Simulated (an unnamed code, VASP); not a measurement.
## Re in VASP and in the unnamed code

The input INCAR:

```
  PREC = Accurate
  ENCUT = 520
  EDIFF = 1E-6
  ISMEAR = 0
  SIGMA = 0.15
  LREAL = F
  LASPH = T
  NELM = 80
  ALGO = Normal
  ISIF = 2
  LWAVE = F
  LCHARG = F
  GGA = PE
  NBANDS = 14
```

KPOINTS

```
regular mesh
0
Gamma
  18 18 10
```

Contents of POSCAR:

```
Re
1.0
    2.7748241524      0.0000000000      0.0000000000
   -1.3874120762      2.4030682070      0.0000000000
    0.0000000000      0.0000000000      4.3049000000
Re
2
Direct
    0.3333333333      0.6666666667      0.2500000000
    0.6666666667      0.3333333333      0.7500000000
```

Input for the unnamed code:

```yaml
crystal:
  lattice:
    - [2.7748241524, 0.0, 0.0]
    - [-1.3874120762, 2.403068207, 0.0]
    - [0.0, 0.0, 4.3049]
  atoms:
    - { symbol: Re, position: [0.3333333333, 0.6666666667, 0.25] }
    - { symbol: Re, position: [0.6666666667, 0.3333333333, 0.75] }
basis:
  ecutwfc: 420
kpoints:
  mp_grid: { grid: [18, 18, 10] }
hamiltonian:
  xc: pbe
  pseudopotentials: { kind: paw }
scf:
  occupations: { method: gaussian, width: 0.15 }
output:
  forces: true
  stress: true
  eigenvalues: true
```

Alike in both runs: task single point; functional PBE; k mesh 18 × 18 × 10; occupations gaussian, width 0.15 eV; no spin polarisation.

```csv
,VASP,unnamed code
version,VASP 6.6.1,unnamed code
potentials or method,"VASP PAW PBE potentials, release 64 (Re)","scalar-relativistic, plane waves, PAW"
plane-wave cutoff (eV),520,420
valence electrons in the cell,14,30
```

VASP gave:

- gap on the k mesh at the Fermi level (eV): none
- pressure (GPa): 16.8
- traceless stress, the component that is largest in VASP (GPa): 12.49

Task: Estimate the unnamed code's values.

Result: gap on the k mesh at the Fermi level (eV): none; pressure (GPa): 17.0; traceless stress, the component that is largest in VASP (GPa): 12.78.

A gap of «none» marks a metal or a gap that the smearing closes. The functional is the same, so the differences come from potentials, cutoffs and numerics. VASP's potentials hold 14 valence electrons a cell and the unnamed code's 30, so a difference there can come from the potentials and not from the codes.

Spin-orbit coupling is off throughout.

Time and hardware:

- unnamed code: 9.5 s of wall time on 1 thread of an Arm Neoverse N1, started by `dft run input.yaml --threads 1 --pin off --max-ram 2048MiB --backend cpu --events-out ev --progress --plain --runs-dir out`.

Each run was timed once on a host shared with other jobs, which can slow it. A run may also have computed things that aren't shown. The unnamed code was a development build. These times show the scale of the cost.
